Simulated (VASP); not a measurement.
Wanted: the native input for a VASP 6.6.1 run.

| Property | Result |
| --- | --- |
| Task | relaxation of cell and atoms |
| Functional | LDA |
| Potentials or basis | VASP PAW LDA potentials, release 64 (In_d) |
| Cutoff | 600 eV |
| k mesh | 14 × 14 × 13 |
| Occupations | fermi-dirac, width 0.05 eV |
| Spin | no spin polarisation |
| Target pressure | 5 GPa |
| Dipole correction | no |
| Further INCAR settings | ALGO = Normal; EDIFF = 1e-06; IBRION = 2; EDIFFG = -0.005; NSW = 32; ISIF = 3 |

The structure of In lies in POSCAR:

```
In
1.0
    3.0474585526      0.0000000000      0.0000000000
   -1.5237292763      2.6391765235      0.0000000000
    0.0000000000      0.0000000000      2.8833344536
In
1
Direct
    0.0000000000      0.0000000000      0.0000000000
```

This isn't the form of In at room conditions, which is tetragonal.

One way to write it, as run:

INCAR

```
SYSTEM = In
ALGO = Normal
EDIFF = 1E-6
EDIFFG = -0.005
ENCUT = 600
GGA = CA
IBRION = 2
ISIF = 3
ISMEAR = -1
LASPH = .TRUE.
LCHARG = .FALSE.
LREAL = .FALSE.
LWAVE = .FALSE.
NELM = 100
NSW = 32
PREC = Accurate
PSTRESS = 50.0
SIGMA = 0.05
```

KPOINTS

```
k-points
0
G
  14 14 13
  0 0 0
```

Potentials or basis: VASP PAW LDA potentials, release 64 (In_d).

Run with:

```sh
$ cat potpaw_LDA.64/In_d/POTCAR > POTCAR
$ mpirun -np 1 vasp_std > vasp.out
```

It gave:

```
Relaxed volume                                             : 23.25 Å³/atom
Relaxed cell                                               : a = 3.050 Å, b = 3.050 Å, c = 2.886 Å, α = 90.00°, β = 90.00°, γ = 120.00°
Space group after relaxing (to 0.1 Å)                      : P6/mmm (No. 191)
Energy change on relaxing (the run minimises the enthalpy) : -1.9 meV/atom
Ionic steps                                                : 3
Pressure after relaxing                                    : 5.0 GPa
Band gap on the k mesh                                     : zero (an odd number of electrons rules out a gap without spin polarisation)
```

Caveat: the cell is relaxed towards a set pressure, so the run minimises the enthalpy, not the energy; spin-orbit coupling is left out, which moves the levels of the heavy elements.

Wall time 87 s on 1 thread of Oxide Virtual Turin-like Processor, on a shared host, peak memory 0.14 GiB.
